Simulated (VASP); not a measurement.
Ag: electric field gradients with PBEsol

Crystal: Ag.

```
CELL_PARAMETERS angstrom
-0.02043 2.03288 2.03288
2.03288 -0.02043 2.03288
2.03288 2.03288 -0.02043
ATOMIC_POSITIONS crystal
Ag 0.00000 0.00000 0.00000
```

This cell differs from its parent crystal: equal xy, yz and zx shear strains of -1 %.

| Quantity | Value |
| --- | --- |
| Program | VASP 6.6.1 |
| Task | electric field gradients |
| Functional | PBEsol |
| Potentials or basis | VASP PAW PBE potentials, release 64 (Ag) |
| Cutoff | 400 eV |
| k mesh | 15 × 15 × 15 |
| Occupations | fermi-dirac, width 0.03 eV |
| Spin | no spin polarisation |
| Dipole correction | no |
| Further INCAR settings | ALGO = Normal; EDIFF = 1e-08; NBANDS = 12 |

```
Pressure                                : -3.2 GPa
Band gap on the k mesh                  : zero (an odd number of electrons rules out a gap without spin polarisation)
Largest electric field gradient by atom : Ag -0.09 V/Å²
```

Stress tensor (GPa, compression positive):
```
-3.23  0.19  0.19
 0.19 -3.23  0.19
 0.19  0.19 -3.23
```

Levels at points of the mesh, in eV from the Fermi level:
```csv
k point,band 2,band 3,band 4,band 5,band 6,band 7,band 8,band 9,band 10,band 11
"(0.00, 0.00, 0.00)",-4.93,-4.93,-4.83,-3.85,-3.85,15.86,19.27,19.27,19.79,24.23
```

Run time: 37 s on 1 thread of Intel(R) Xeon(R) Processor (Emerald Rapids) (shared host), peak memory 0.16 GiB.

Caveat: the cell differs from its parent crystal (equal xy, yz and zx shear strains of -1 %); the cell stands under tension; without QUAD_EFG the Cq values of the log hold for a quadrupole moment of 1 mb, not for the nuclei; the PAW data sets were made with another functional, which shifts forces and pressure a little.
